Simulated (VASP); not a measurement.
# B3As5 (P31m) in VASP: single point with PBE

Aim: the single point of B3As5 with PBE.

All numbers are computed with VASP 6.6.1; they aren't measurements. Logs are shortened: lines on timing, memory, paths and dates and some standing lists are left out, and cuts for length are marked.

## 1. The cell of the first run

It takes space group P31m (No. 157, trigonal). The conventional cell has a = 6.479 Å, b = 6.479 Å, c = 5.005 Å, α = 90.00°, β = 90.00°, γ = 120.00°. B (site symmetry m) has 2 B at 1.60 Å and 2 As at 2.13 Å within 2.2 Å. As (site symmetry 3) has 3 As at 2.56 Å and 3 B at 3.08 Å within 3.4 Å. As (site symmetry m) has 2 B at 2.13 Å and 2 As at 2.56 Å within 2.8 Å.

The cell was generated, and may not be a known phase.

## 2. Single point, PBE

Contents of INCAR:

```
ALGO     = Normal         # electronic algorithm
EDIFF    = 1E-6           # SCF threshold, eV
ENCUT    = 500            # plane-wave cutoff, eV
GGA      = PE             # functional
GGA_COMPAT= F            
ISIF     = 2              # what is computed and relaxed
ISMEAR   = 0              # smearing method
LASPH    = T              # aspherical terms in the spheres
LCHARG   = F              # write CHGCAR
LREAL    = F              # projectors in reciprocal space
LWAVE    = F              # write WAVECAR
NBANDS   = 27             # bands
NELM     = 120            # most SCF steps
PREC     = Accurate       # precision mode
SIGMA    = 0.2            # smearing width, eV
```

Contents of KPOINTS:

```
k-points
0
Gamma
  3 3 3
```

Contents of POSCAR:

```
B3As5
1.0
    6.4789600677      0.0000000000      0.0000000000
   -3.2394800338      5.6109440087      0.0000000000
    0.0000000000      0.0000000000      5.0051757329
B As
3 5
Direct
    0.8569798342      0.0000000000      1.0085824947
    0.0000000000      0.8569798342      1.0085824947
    0.1430201658      0.1430201658      1.0085824947
    0.3333333333      0.6666666667      0.8493714658
    0.6666666667      0.3333333333      0.8493714658
    0.3570762775      0.0000000000      0.1462462782
    0.0000000000      0.3570762775      0.1462462782
    0.6429237225      0.6429237225      0.1462462782
```

Potentials or basis: VASP PAW PBE potentials, release 64 (B, As).

Launch:

```bash
cat potpaw_PBE.64/B/POTCAR potpaw_PBE.64/As/POTCAR > POTCAR
mpirun -np 1 vasp_std > vasp.out
```

OUTCAR:

```text
EDIFF = 1E-6
   ENCUT = 500
   GGA = PE
   ISIF = 2
   ISMEAR = 0
   LASPH = T
   LREAL = F
   NELM = 120
   PREC = Accurate

 ion  position               nearest neighbor table
   1  0.857  0.000  0.009-   2 1.60   3 1.60   7 2.13   8 2.13
   2  0.000  0.857  0.009-   3 1.60   1 1.60   8 2.13   6 2.13
   3  0.143  0.143  0.009-   2 1.60   1 1.60   7 2.13   6 2.13
   4  0.333  0.667  0.849-   6 2.56   7 2.56   8 2.56
   5  0.667  0.333  0.849-   7 2.56   6 2.56   8 2.56
   6  0.357  0.000  0.146-   3 2.13   2 2.13   4 2.56   5 2.56
   7  0.000  0.357  0.146-   1 2.13   3 2.13   5 2.56   4 2.56
   8  0.643  0.643  0.146-   1 2.13   2 2.13   5 2.56   4 2.56

  LATTYP: Found a hexagonal cell.
 ALAT       =     6.4789600677
 C/A-ratio  =     0.7725276403

  Lattice vectors:

 A1 = (   6.4789600677,   0.0000000000,   0.0000000000)
 A2 = (  -3.2394800338,   5.6109440087,   0.0000000000)
 A3 = (   0.0000000000,   0.0000000000,   5.0051757329)

Analysis of symmetry for initial positions (statically):
=====================================================================
 Subroutine PRICEL returns:
 Original cell was already a primitive cell.

 Routine SETGRP: Setting up the symmetry group for a
 hexagonal supercell.

 Subroutine GETGRP returns: Found  6 space group operations
 (whereof  6 operations were pure point group operations)
 out of a pool of 24 trial point group operations.

The static configuration has the point symmetry C_3v.

Analysis of symmetry for dynamics (positions and initial velocities):
=====================================================================
 Subroutine PRICEL returns:
 Original cell was already a primitive cell.

 Routine SETGRP: Setting up the symmetry group for a
 hexagonal supercell.

 Subroutine GETGRP returns: Found  6 space group operations
 (whereof  6 operations were pure point group operations)
 out of a pool of 24 trial point group operations.

The dynamic configuration has the point symmetry C_3v.

 Subroutine INISYM returns: Found  6 space group operations
 (whereof  6 operations are pure point group operations),
 and found     1 'primitive' translations

[... 80 lines left out ...]
   ISTART =      0    job   : 0-new  1-cont  2-samecut
   ICHARG =      2    charge: 1-file 2-atom 10-const
   ISPIN  =      1    spin polarized calculation?
   LNONCOLLINEAR =      F non collinear calculations
   LSORBIT =      F    spin-orbit coupling
   LASPH  =      T    aspherical Exc in radial PAW
   ENCUT  =  500.0 eV  36.75 Ry    6.06 a.u.  11.81 11.81  9.13*2*pi/ulx,y,z
   NELM   =    120;   NELMIN=  2; NELMDL= -5     # of ELM steps
   EDIFF  = 0.1E-05   stopping-criterion for ELM
   LREAL  =      F    real-space projection
[... 7 lines left out ...]
   TEBEG  =    0.0;   TEEND  =   0.0 temperature during run
   PSTRESS=    0.0 pullay stress
   NELECT =      34.0000    total number of electrons
   NUPDOWN=      -1.0000    fix difference up-down
   EMIN   =  10.00;   EMAX   =-10.00  energy-range for DOS
   EFERMI =   0.00;   METHOD = LEGACY
   ISMEAR =     0;   SIGMA  =   0.20  broadening in eV -4-tet -1-fermi 0-gaus
   EFERMI_NEDOS =   21; number of points for ismear=-14 and -15
   IALGO  =     38    algorithm
   IMIX   =      4    mixing-type and parameters
     AMIX     =   0.40;   BMIX     =  1.00
     AMIX_MAG =   1.60;   BMIX_MAG =  1.00
  volume/ion in A,a.u.               =      22.74       153.49
  Fermi-wavevector in a.u.,A,eV,Ry     =   0.935939  1.768669 11.918460  0.875982
  Thomas-Fermi vector in A             =   2.062898
   LORBIT       =      0    0 simple, 1 ext, 2 COOP (PROOUT), +10 PAW based schemes
   GGA     = PE    functional components
   LHFCALC =     F    Hartree Fock is set to
   AEXX    =    0.0000 exact exchange contribution
   IVDW    =     0    specifies the selected vdW correction
   LEPSILON=     F    determine dielectric tensor
   LRPA    =     F    only Hartree local field effects (RPA)
 non-spin polarized calculation
 Gauss-broadening in eV      SIGMA  =   0.20
  energy-cutoff  :      500.00
  volume of cell :      181.95
 maximum number of plane-waves:      4645
   NGX = 23   NGY = 23   NGZ = 19

 number of electron      33.9999999 magnetization

 Free energy of the ion-electron system (eV)
  ---------------------------------------------------
  ext. energy  EPLUGINS =         0.00000000
  ---------------------------------------------------
  free energy    TOTEN  =       -37.75687563 eV

  energy without entropy =      -37.69814533  energy(sigma->0) =      -37.72751048

 E-fermi :   2.4230     XC(G=0):  -8.4564

 val. band max:        2.3344530288   @ k =   0.3333   0.0000   0.3333
 cond. band min:       2.5768595326   @ k =   0.0000   0.0000   0.3333
 fundamental gap:      0.2424065038
 Fermi energy:         2.4229846712

 k-point     1 :       0.0000    0.0000    0.0000
  band No.  band energies     occupation
      1     -11.9570      2.00000
      2      -9.1389      2.00000
      3      -9.1389      2.00000
      4      -8.9386      2.00000
      5      -8.3211      2.00000
      6      -5.2358      2.00000
[... 199 lines left out ...]
     26       7.5976      0.00000
     27       7.5976      0.00000

------------------------ aborting loop because EDIFF is reached ----------------------------------------

  FORCE on cell =-STRESS in cart. coord.  units (eV):
  Direction    XX          YY          ZZ          XY          YZ          ZX
  --------------------------------------------------------------------------------------
  -------------------------------------------------------------------------------------
  Total        0.9298463      0.9298463      0.2367562      0.0000000     -0.0000000      0.0000000
  in kB        8.1876863      8.1876863      2.0847373      0.0000000     -0.0000000      0.0000000
  external PRESSURE =       6.1533700 kB  Pullay stress =       0.0000000 kB

 VOLUME and BASIS-vectors are now :
 -----------------------------------------------------------------------------
  energy-cutoff  :      500.00
  volume of cell :      181.95
      direct lattice vectors                 reciprocal lattice vectors
     6.478960068  0.000000000  0.000000000     0.154345758  0.089111565  0.000000000
    -3.239480034  5.610944009  0.000000000     0.000000000  0.178223129  0.000000000
     0.000000000  0.000000000  5.005175733     0.000000000  0.000000000  0.199793185

 POSITION                                       TOTAL-FORCE (eV/Angst)
 -----------------------------------------------------------------------------------
      5.55234      0.00000      0.04296        -0.062438     -0.000000     -0.017145
     -2.77617      4.80847      0.04296         0.031219     -0.054073     -0.017145
      0.46331      0.80248      0.04296         0.031219      0.054073     -0.017145
     -0.00000      3.74063      4.25125        -0.000000     -0.000000     -0.074058
      3.23948      1.87031      4.25125        -0.000000     -0.000000     -0.074058
      2.31348      0.00000      0.73199         0.015037     -0.000000      0.066516
     -1.15674      2.00353      0.73199        -0.007519      0.013023      0.066516
      2.08274      3.60741      0.73199        -0.007519     -0.013023      0.066516
 -----------------------------------------------------------------------------------
    total drift:                                0.000000      0.000000     -0.000576

  FREE ENERGIE OF THE ION-ELECTRON SYSTEM (eV)
  ---------------------------------------------------
  free  energy   TOTEN  =       -37.7568756277 eV

  energy  without entropy=      -37.6981453261  energy(sigma->0) =      -37.72751048
```

stdout:

```text
POSCAR found type information on POSCAR B As
 POSCAR found :  2 types and       8 ions
 scaLAPACK will be used
 LDA part: xc-table for (Slater+PW92), standard interpolation
 POSCAR, INCAR and KPOINTS ok, starting setup
 FFT: planning ... GRIDC
 FFT: planning ... GRID_SOFT
 FFT: planning ... GRID
 WAVECAR not read
 entering main loop
```

Run time: 60 s. Hardware: 1 thread of Intel Xeon (Emerald Rapids), shared host; peak memory 0.28 GiB.

Results:

| Property | Result |
| --- | --- |
| Free energy | -37.7569 eV |
| Pressure | 0.6 GPa |
| Largest force | 0.074 eV/Å |
| Band gap on the k mesh | zero (bands 17 and 18 overlap by 1.40 eV) |

Forces in eV/Å, atoms in the order of the input:
```
B   -0.062  0.000 -0.017
B    0.031 -0.054 -0.017
B    0.031  0.054 -0.017
As   0.000  0.000 -0.074
As   0.000  0.000 -0.074
As   0.015  0.000  0.067
As  -0.008  0.013  0.067
As  -0.008 -0.013  0.067
```

Stress tensor (GPa, compression positive):
```
0.82 0.00 0.00
0.00 0.82 0.00
0.00 0.00 0.21
```

Caveat: the k points lie up to 0.42 Å⁻¹ apart, too coarse for converged energies and pressures of a metal; this functional lacks dispersion, which binds layers or chains, so the pressure and a relaxed spacing across them are unreliable.

The gap in the log of VASP goes by the Fermi energy; the results here count the filled bands.